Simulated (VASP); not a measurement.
# SnTeSe: relaxation of cell and atoms with PBEsol

SnTeSe, a slab with vacuum:

```xyz
3
Lattice="3.9776 0.0000 0.0000 -1.9888 3.4447 0.0000 0.0000 0.0000 30.3373" Properties=species:S:1:pos:R:3 pbc="T T T"
Sn    0.0000    0.0000    9.1052
Se    0.0000    2.2964   10.6634
Te    1.9888    1.1482    7.2314
```

* Program: VASP 6.6.1
* Task: relaxation of cell and atoms
* Functional: PBEsol
* Potentials or basis: VASP PAW PBE potentials, release 64 (Sn_d, Se, Te)
* Cutoff: 600 eV
* k mesh: 6 × 6 × 1
* Occupations: fermi-dirac, width 0.02 eV
* Spin: no spin polarisation
* Dipole correction: yes
* Further INCAR settings: ALGO = Normal; EDIFF = 1e-06; IBRION = 2; EDIFFG = -0.005; NSW = 80; ISIF = 3

```yaml
Relaxed_cell: a = 3.907 Å, b = 3.907 Å, c = 30.212 Å, α = 90.00°, β = 90.00°, γ = 120.00°
Space_group_after_relaxing_to_0.1_Å: P3m1 (No. 156)
Energy_gained_by_relaxing: 9.3 meV/atom
Ionic_steps: 5
Band_gap_on_the_k_mesh: zero (bands 13 and 14 overlap by 0.37 eV)
```

Step by step:
| step | energy change (eV) | largest force (eV/Å) | pressure (GPa) | volume (Å³) |
| --- | --- | --- | --- | --- |
| 1 | 0.0000 | 0.2682 | -0.47 | 415.66 |
| 2 | -0.0172 | 0.2953 | 0.31 | 391.78 |
| 3 | -0.0263 | 0.0817 | 0.00 | 400.30 |
| 4 | -0.0276 | 0.0273 | 0.00 | 399.69 |
| 5 | -0.0278 | 0.0011 | 0.00 | 399.40 |

Final structure:
```
Sn Se Te
1.0
     3.90706    0.00000    0.00000
    -1.95353    3.38362    0.00000
     0.00000    0.00000   30.21159
Sn Se Te
1 1 1
Direct
  0.00000 0.00000 0.30010
  0.33333 0.66667 0.35141
  0.66667 0.33333 0.23849
```

Levels at points of the mesh, in eV from the Fermi level:
| k point | band 11 | band 12 | band 13 | band 14 | band 15 | band 16 |
| --- | --- | --- | --- | --- | --- | --- |
| (0.00, 0.00, 0.00) | -1.20 | 0.18 | 0.18 | 0.75 | 2.81 | 3.64 |
| (0.50, 0.00, 0.00) | -2.67 | -1.39 | -0.61 | -0.19 | 3.21 | 3.98 |

Wall time 4.3 min on 1 thread of Intel(R) Xeon(R) 6975P-C (Granite Rapids) (shared host), peak memory 0.65 GiB.

Caveat: the PAW data sets were made with another functional, which shifts forces and pressure a little; spin-orbit coupling is left out, which moves the levels of the heavy elements.
